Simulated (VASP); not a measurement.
Input of a VASP 6.6.1 run:

Contents of INCAR:

```
SYSTEM = Rh
ALGO = Normal
EDIFF = 1E-7
EDIFFG = -0.002
ENCUT = 500
GGA = PE
GGA_COMPAT = .False.
IBRION = 2
ISIF = 3
ISMEAR = 0
IVDW = 12
LASPH = .True.
LCHARG = .False.
LREAL = .False.
LWAVE = .False.
NELM = 120
NELMIN = 4
NSW = 100
PREC = Accurate
SIGMA = 0.1
```

Contents of KPOINTS:

```
k-points
0
Gamma
  18 18 18
  0 0 0
```

The input POSCAR:

```
Rh
1.0
    0.0000000000      1.9029860900      1.9029860900
    1.9029860900      0.0000000000      1.9029860900
    1.9029860900      1.9029860900      0.0000000000
Rh
1
Direct
    0.0000000000      0.0000000000      0.0000000000
```

Potentials or basis: VASP PAW PBE potentials, release 64 (Rh_pv).

Command:

```bash
$ cat potpaw_PBE.64/Rh_pv/POTCAR > POTCAR
$ mpirun -np 1 vasp_std > vasp.out
```

Problem. Estimate the dispersion energy per atom.

Solution. -0.652 eV.

Problem. Estimate the relaxed cell.

Solution. a = 2.683 Å, b = 2.683 Å, c = 2.683 Å, α = 60.00°, β = 60.00°, γ = 60.00°.

Problem. Predict the relaxed volume.

Solution. 13.65 Å³/atom.

Problem. What does it give for the space group after relaxing (to 0.1 Å)?

Solution. Fm-3m (No. 225).

Step by step:
```tsv
step	energy change (eV)	largest force (eV/Å)	pressure (GPa)	volume (Å³)
1	0.0000	0.0000	-2.64	13.78
2	0.0056	0.0000	6.98	13.34
3	-0.0011	0.0000	-0.01	13.65
```

Run time: the PBE+D3(BJ) cell relaxation behind this needed 66 s of wall time on one MPI rank of Intel Xeon (Emerald Rapids). The host was shared with other jobs, which can slow a run.
